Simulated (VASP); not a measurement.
# C (P-1) in VASP: single point with PBE

Aim: the single point of C with PBE.

Everything below comes from runs of VASP 6.6.1. Logs are shortened: lines on timing, memory, paths and dates and some standing lists are left out, and cuts for length are marked.

**1. The cell of the first run**

The typed cell holds 2 atoms: a = 3.466 Å, b = 2.569 Å, c = 3.887 Å, α = 99.53°, β = 119.33°, γ = 103.76°.

The cell was generated, and may not be a known phase.

**2. Single point, PBE**

The input, INCAR:

```
PREC = Accurate
ENCUT = 520
EDIFF = 1E-6
ISMEAR = 0
SIGMA = 0.1
LREAL = False
LASPH = True
NELM = 60
ALGO = Normal
ISIF = 2
LWAVE = False
LCHARG = False
GGA = PE
NBANDS = 11
```

The input, KPOINTS:

```
regular mesh
0
Gamma
  6 8 4
```

The input, POSCAR:

```
C
1.0
    3.4657293293      0.0034083947      0.0433979709
   -0.6125186456      2.4933594789     -0.0930209182
   -1.9432266078     -1.0208901953      3.2074920383
C
2
Direct
    0.1248561869      0.0307226829      0.1012735147
    0.1247781978      0.5303933429      0.1012483295
```

Potentials or basis: VASP PAW PBE potentials, release 64 (C).

Launch:

```
$ cat potpaw_PBE.64/C/POTCAR > POTCAR
$ mpirun -np 1 vasp_std > vasp.out
```

OUTCAR:

```text
PREC = Accurate
   ENCUT = 520
   EDIFF = 1E-6
   ISMEAR = 0
   LREAL = False
   LASPH = True
   NELM = 60
   ISIF = 2
   GGA = PE

 ion  position               nearest neighbor table
   1  0.125  0.031  0.101-   2 1.28   2 1.29
   2  0.125  0.530  0.101-   1 1.28   1 1.29

  LATTYP: Found a triclinic cell.
 ALAT       =     3.4660027099
 B/A-ratio  =     1.3791758698
 C/A-ratio  =     1.0393984545
 COS(alpha) =     0.0271220748
 COS(beta)  =     0.2639523088
 COS(gamma) =     0.8529271909

  Lattice vectors:

 A1 = (  -3.4657293293,  -0.0034083947,  -0.0433979709)
 A2 = (  -4.0782479749,   2.4899510842,  -0.1364188891)
 A3 = (  -0.9099840759,  -1.4758776783,  -3.1578690910)

Analysis of symmetry for initial positions (statically):
=====================================================================
 Subroutine PRICEL returns:
 Original cell was already a primitive cell.

 Routine SETGRP: Setting up the symmetry group for a
 triclinic supercell.

 Subroutine GETGRP returns: Found  2 space group operations
 (whereof  1 operations were pure point group operations)
 out of a pool of  2 trial point group operations.

The static configuration has the point symmetry C_1 .
 The point group associated with its full space group is S_2 .

Analysis of symmetry for dynamics (positions and initial velocities):
=====================================================================
 Subroutine PRICEL returns:
 Original cell was already a primitive cell.

 Routine SETGRP: Setting up the symmetry group for a
 triclinic supercell.

 Subroutine GETGRP returns: Found  2 space group operations
 (whereof  1 operations were pure point group operations)
 out of a pool of  2 trial point group operations.

The dynamic configuration has the point symmetry C_1 .
 The point group associated with its full space group is S_2 .

 Subroutine INISYM returns: Found  2 space group operations
 (whereof  1 operations are pure point group operations),
 and found     1 'primitive' translations

----------------------------------------------------------------------------------------

                                     Primitive cell

  volume of cell :      27.6325

  direct lattice vectors                    reciprocal lattice vectors
     3.465729329  0.003408395  0.043397971     0.285984183  0.077640715  0.197972345
    -0.612518646  2.493359479 -0.093020918    -0.001998983  0.405342229  0.127802478
    -1.943226608 -1.020890195  3.207492038    -0.003927393  0.010704892  0.312797879

  length of vectors
     3.466002710  2.569177587  3.886689030     0.356381934  0.425017402  0.313005642

  position of ions in fractional coordinates (direct lattice)
     0.124856187  0.030722683  0.101273515
     0.124778198  0.530393343  0.101248330

  ion indices of the primitive-cell ions
   primitive index   ion index
                 1           1
                 2           2

----------------------------------------------------------------------------------------

 KPOINTS: regular mesh

Automatic generation of k-mesh.
 Grid dimensions read from file:
 generate k-points for:    6    8    4

 Generating k-lattice:

  Cartesian coordinates                     Fractional coordinates (reciprocal lattice)
     0.047664031  0.012940119  0.032995391     0.166666667 -0.000000000  0.000000000
    -0.000249873  0.050667779  0.015975310    -0.000000000  0.125000000 -0.000000000
    -0.000981848  0.002676223  0.078199470     0.000000000  0.000000000  0.250000000

  Length of vectors
     0.059396989  0.053127175  0.078251411

  Shift w.r.t. Gamma in fractional coordinates (k-lattice)
     0.000000000  0.000000000  0.000000000

 Subroutine IBZKPT returns following result:
 ===========================================

 Found    100 irreducible k-points:

 Following reciprocal coordinates:
            Coordinates               Weight
  0.000000  0.000000  0.000000      1.000000
  0.166667  0.000000  0.000000      2.000000
  0.333333  0.000000  0.000000      2.000000
  0.500000  0.000000  0.000000      1.000000
  0.000000  0.125000  0.000000      2.000000
  0.166667  0.125000  0.000000      2.000000
[... 16 lines left out ...]
  0.000000  0.500000  0.000000      1.000000
  0.166667  0.500000  0.000000      2.000000
 [... further k-points ...]
   k-points           NKPTS =    100   k-points in BZ     NKDIM =    100   number of bands    NBANDS=     11
   number of dos      NEDOS =    301   number of ions     NIONS =      2
   total plane-waves  NPLWV =  16800
   dimension x,y,z NGX =    28 NGY =   20 NGZ =   30
   dimension x,y,z NGXF=    56 NGYF=   40 NGZF=   60
   ions per type =               2
   NGX,Y,Z   is equivalent  to a cutoff of  13.43, 12.94, 12.83 a.u.
   NGXF,Y,Z  is equivalent  to a cutoff of  26.86, 25.88, 25.66 a.u.
 SYSTEM =  unknown system
   PREC   = accura    normal or accurate (medium, high low for compatibility)
   ISTART =      0    job   : 0-new  1-cont  2-samecut
   ICHARG =      2    charge: 1-file 2-atom 10-const
   ISPIN  =      1    spin polarized calculation?
   LNONCOLLINEAR =      F non collinear calculations
   LSORBIT =      F    spin-orbit coupling
   LASPH  =      T    aspherical Exc in radial PAW
   ENCUT  =  520.0 eV  38.22 Ry    6.18 a.u.   6.44  4.78  7.23*2*pi/ulx,y,z
   NELM   =     60;   NELMIN=  2; NELMDL= -5     # of ELM steps
   EDIFF  = 0.1E-05   stopping-criterion for ELM
   LREAL  =      F    real-space projection
   EDIFFG = 0.1E-04   stopping-criterion for IOM
   NSW    =      0    number of steps for IOM
   IBRION =     -1    ionic relax: 0-MD 1-quasi-New 2-CG
   NFREE  =      0    steps in history (QN), initial steepest desc. (CG)
   ISIF   =      2    stress and relaxation
   ISYM   =      2    0-nonsym 1-usesym 2-fastsym
   POTIM  = 0.5000    time-step for ionic-motion
   TEBEG  =    0.0;   TEEND  =   0.0 temperature during run
   PSTRESS=    0.0 pullay stress
   NELECT =       8.0000    total number of electrons
   NUPDOWN=      -1.0000    fix difference up-down
   EMIN   =  10.00;   EMAX   =-10.00  energy-range for DOS
   EFERMI =   0.00;   METHOD = LEGACY
   ISMEAR =     0;   SIGMA  =   0.10  broadening in eV -4-tet -1-fermi 0-gaus
   EFERMI_NEDOS =   21; number of points for ismear=-14 and -15
   IALGO  =     38    algorithm
   IMIX   =      4    mixing-type and parameters
     AMIX     =   0.40;   BMIX     =  1.00
     AMIX_MAG =   1.60;   BMIX_MAG =  1.00
  volume/ion in A,a.u.               =      13.82        93.24
  Fermi-wavevector in a.u.,A,eV,Ry     =   1.083007  2.046587 15.958331  1.172904
  Thomas-Fermi vector in A             =   2.219062
   LORBIT       =      0    0 simple, 1 ext, 2 COOP (PROOUT), +10 PAW based schemes
   GGA     = PE    functional components
   LHFCALC =     F    Hartree Fock is set to
   AEXX    =    0.0000 exact exchange contribution
   IVDW    =     0    specifies the selected vdW correction
   LEPSILON=     F    determine dielectric tensor
   LRPA    =     F    only Hartree local field effects (RPA)
 non-spin polarized calculation
 Gauss-broadening in eV      SIGMA  =   0.10
  energy-cutoff  :      520.00
  volume of cell :       27.63
 maximum number of plane-waves:       756
 NGX is ok and might be reduce to    28

 number of electron       8.0000000 magnetization

 Free energy of the ion-electron system (eV)
  ---------------------------------------------------
  ext. energy  EPLUGINS =         0.00000000
  ---------------------------------------------------
  free energy    TOTEN  =       -16.42441534 eV

  energy without entropy =      -16.42206968  energy(sigma->0) =      -16.42324251

 E-fermi :   0.6285     XC(G=0):  -8.3128

 val. band max:        0.6191909289   @ k =  -0.3333   0.5000   0.2500
 cond. band min:       0.6343811546   @ k =   0.5000   0.5000   0.2500
 fundamental gap:      0.0151902257
 Fermi energy:         0.6285049986

 k-point     1 :       0.0000    0.0000    0.0000
  band No.  band energies     occupation
      1     -15.9449      2.00000
      2      -8.3996      2.00000
      3      -3.9912      2.00000
      4      -3.7278      2.00000
      5       5.5950      0.00000
      6       9.3646      0.00000
      7      11.4440      0.00000
      8      11.6406      0.00000
      9      11.8102      0.00000
     10      15.0275      0.00000
     11      16.6277      0.00000

 k-point     2 :       0.1667    0.0000    0.0000
  band No.  band energies     occupation
      1     -15.8240      2.00000
      2      -8.4085      2.00000
      3      -4.2659      2.00000
      4      -4.1584      2.00000
      5       6.5370      0.00000
      6       9.2163      0.00000
      7      11.5989      0.00000
      8      11.6689      0.00000
      9      11.9401      0.00000
     10      12.8011      0.00000
     11      21.1672      0.00000

 k-point     3 :       0.3333    0.0000    0.0000
  band No.  band energies     occupation
      1     -15.5658      2.00000
      2      -8.4261      2.00000
      3      -5.1883      2.00000
      4      -4.4794      2.00000
      5       7.5925      0.00000
      6       8.9626      0.00000
      7      10.9719      0.00000
      8      11.7334      0.00000
      9      11.8705      0.00000
     10      15.3876      0.00000
     11      23.1455      0.00000
[... 267 lines left out ...]
 k-point    23 :       0.0000    0.5000    0.0000
  band No.  band energies     occupation
      1     -12.7287      2.00000
      2     -12.7202      2.00000
      3       0.4634      1.98042
      4       0.4767      1.96824
      5       1.0903      0.00000
      6       1.1050      0.00000
      7      11.1245      0.00000
      8      11.1320      0.00000
      9      16.1616      0.00000
     10      16.1634      0.00000
     11      19.8744      0.00000

 k-point    24 :       0.1667    0.5000    0.0000
  band No.  band energies     occupation
      1     -12.8348      2.00000
      2     -12.5791      2.00000
      3      -0.0529      2.00000
      4       0.6539      0.71991
      5       1.0210      0.00000
      6       1.4253      0.00000
      7       9.6473      0.00000
      8      12.7622      0.00000
      9      15.7948      0.00000
     10      17.0956      0.00000
     11      19.0483      0.00000

 [... further k-points ...]

------------------------ aborting loop because EDIFF is reached ----------------------------------------

  FORCE on cell =-STRESS in cart. coord.  units (eV):
  Direction    XX          YY          ZZ          XY          YZ          ZX
  --------------------------------------------------------------------------------------
  -------------------------------------------------------------------------------------
  Total        0.0239725     -0.0455146     -0.0258555      0.0081279     -0.0001813      0.0189147
  in kB        1.3899627     -2.6390105     -1.4991426      0.4712684     -0.0105102      1.0967027
  external PRESSURE =      -0.9160635 kB  Pullay stress =       0.0000000 kB

 VOLUME and BASIS-vectors are now :
 -----------------------------------------------------------------------------
  energy-cutoff  :      520.00
  volume of cell :       27.63
      direct lattice vectors                 reciprocal lattice vectors
     3.465729329  0.003408395  0.043397971     0.285984183  0.077640715  0.197972345
    -0.612518646  2.493359479 -0.093020918    -0.001998983  0.405342229  0.127802478
    -1.943226608 -1.020890195  3.207492038    -0.003927393  0.010704892  0.312797879

 POSITION                                       TOTAL-FORCE (eV/Angst)
 -----------------------------------------------------------------------------------
      0.21710     -0.02636      0.32739         0.003753     -0.016923      0.000180
     -0.08918      1.21952      0.28083        -0.003753      0.016923     -0.000180
 -----------------------------------------------------------------------------------
    total drift:                                0.000007     -0.000003      0.000013

  FREE ENERGIE OF THE ION-ELECTRON SYSTEM (eV)
  ---------------------------------------------------
  free  energy   TOTEN  =       -16.4244153424 eV

  energy  without entropy=      -16.4220696776  energy(sigma->0) =      -16.42324251
```

Wall time 17 s (1 thread of AMD EPYC 9R45 (Zen 5), shared host); peak memory 0.12 GiB.

What came out:

* Free energy: -16.4244 eV
* Pressure: -0.1 GPa
* Largest force: 0.017 eV/Å
* Band gap on the k mesh: zero (bands 4 and 5 overlap by 0.55 eV)

Forces on the atoms (eV/Å):
```
C    0.004 -0.017  0.000
C   -0.004  0.017  0.000
```

Stress tensor (GPa, compression positive):
```
 0.14  0.05  0.11
 0.05 -0.26  0.00
 0.11  0.00 -0.15
```

Levels at points of the mesh, in eV from the Fermi level:
```csv
k point,band 2,band 3,band 4,band 5,band 6,band 7
"(0.00, 0.00, 0.00)",-9.03,-4.62,-4.36,4.97,8.74,10.82
"(0.50, 0.00, 0.00)",-9.06,-6.24,-5.26,6.71,8.22,11.14
"(0.00, 0.50, 0.00)",-13.35,-0.17,-0.15,0.46,0.48,10.50
"(0.50, 0.50, 0.00)",-13.29,-0.41,-0.40,0.31,0.33,11.18
"(0.00, 0.00, 0.50)",-9.05,-6.24,-4.57,7.80,8.40,9.79
"(0.50, 0.00, 0.50)",-9.04,-6.28,-4.65,7.68,8.55,9.95
"(0.00, 0.50, 0.50)",-13.34,-0.23,-0.22,0.35,0.36,11.07
"(0.50, 0.50, 0.50)",-13.21,-0.51,-0.49,-0.25,-0.24,13.76
```

Caveat: the k points lie up to 0.42 Å⁻¹ apart, too coarse for converged energies and pressures of a metal.
